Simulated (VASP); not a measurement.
Wanted: the native input for a VASP 6.6.1 run.

```
Task                   : single point
Functional             : LDA
Potentials or basis    : VASP PAW LDA potentials, release 64 (Mn_pv)
Cutoff                 : 520 eV
k mesh                 : 17 × 17 × 5
Occupations            : fermi-dirac, width 0.1 eV
Spin                   : no spin polarisation
Dipole correction      : no
Further INCAR settings : ALGO = Normal; EDIFF = 1e-06; NBANDS = 34
```

The structure of Mn lies in POSCAR:

```
Mn
1.0
    2.4011087737      0.0000000000      0.0000000000
   -1.2005543868      2.0794211953      0.0000000000
    0.0000000000      0.0000000000      7.7318475904
Mn
4
Direct
    1.0000000000      0.0000000000      1.0000000000
    1.0000000000      1.0000000000      0.5000000000
    0.3333333333      0.6666666667      0.2500000000
    0.6666666667      0.3333333333      0.7500000000
```

This cell differs from its parent crystal: volume scaled by 0.96.

The input as run:

INCAR

```
  PREC = Accurate
  ENCUT = 520
  EDIFF = 1E-6
  ISMEAR = -1
  SIGMA = 0.1
  LREAL = False
  LASPH = True
  NELM = 80
  ALGO = Normal
  ISIF = 2
  LWAVE = False
  LCHARG = False
  GGA = CA
  NBANDS = 34
```

KPOINTS

```
regular mesh
0
Gamma
  17 17 5
```

Potentials or basis: VASP PAW LDA potentials, release 64 (Mn_pv).

The run is started by

```console
$ cat potpaw_LDA.64/Mn_pv/POTCAR > POTCAR
$ mpirun -np 1 vasp_std > vasp.out
```

It gave:

```json
{"Pressure": "15.2 GPa", "Band gap on the k mesh": "zero (band 26 reaches 13.35 eV, above the bottom of band 27 at 10.87 eV)"}
```

Caveat: the run has no spin polarisation.

Wall time 68 s on 1 thread of Intel(R) Xeon(R) 6975P-C (Granite Rapids) (shared host), peak memory 0.19 GiB.
